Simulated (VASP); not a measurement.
**BeTeSe4: single point with PBEsol**

The system is BeTeSe4.

```
Be Te Se
1.0
    -2.60613    2.60613    5.25718
     2.60613   -2.60613    5.25718
     2.60613    2.60613   -5.25718
Be Te Se
1 1 4
Cartesian
  0.0000 0.0000 0.0000
  0.0000 2.6061 2.6286
  3.9702 1.5259 -1.0392
  -1.3641 1.0803 4.2180
  1.0803 1.3641 6.2964
  1.5259 1.2420 1.0392
```

```
Program                : VASP 6.6.1
Task                   : single point
Functional             : PBEsol
Potentials or basis    : VASP PAW PBE potentials, release 64 (Be, Te, Se)
Cutoff                 : 600 eV
k mesh                 : 6 × 6 × 6
Occupations            : fermi-dirac, width 0.03 eV
Spin                   : no spin polarisation
Dipole correction      : no
Further INCAR settings : ALGO = Normal; EDIFF = 1e-06; NBANDS = 25
```

| Quantity | Value |
| --- | --- |
| Pressure | 0.1 GPa |
| Largest force | 0.019 eV/Å |
| Band gap on the k mesh | zero (bands 16 and 17 overlap by 0.97 eV) |

Forces in eV/Å, atoms in the order of the input:
```
Be   0.000  0.000  0.000
Te   0.000  0.000  0.000
Se  -0.003  0.019 -0.002
Se   0.003 -0.019 -0.002
Se  -0.019 -0.003  0.002
Se   0.019  0.003  0.002
```

Levels at points of the mesh, in eV from the Fermi level:
| k point | band 13 | band 14 | band 15 | band 16 | band 17 | band 18 | band 19 | band 20 |
| --- | --- | --- | --- | --- | --- | --- | --- | --- |
| (0.00, 0.00, 0.00) | -2.37 | -0.69 | -0.17 | 0.22 | 0.22 | 1.47 | 2.15 | 2.15 |
| (0.50, 0.00, 0.00) | -1.77 | -1.39 | -1.21 | -0.61 | 0.77 | 1.71 | 2.16 | 3.23 |
| (0.50, 0.50, 0.00) | -1.06 | -0.67 | -0.54 | -0.01 | 0.01 | 1.89 | 2.06 | 2.25 |
| (0.50, 0.50, 0.50) | -2.17 | -1.98 | -0.79 | -0.79 | -0.75 | 1.16 | 1.16 | 1.57 |

It took 6.9 min on 1 thread of Oxide Virtual Turin-like Processor (shared host), peak memory 0.45 GiB.

Caveat: the PAW data sets were made with another functional, which shifts forces and pressure a little; spin-orbit coupling is left out, which moves the levels of the heavy elements.
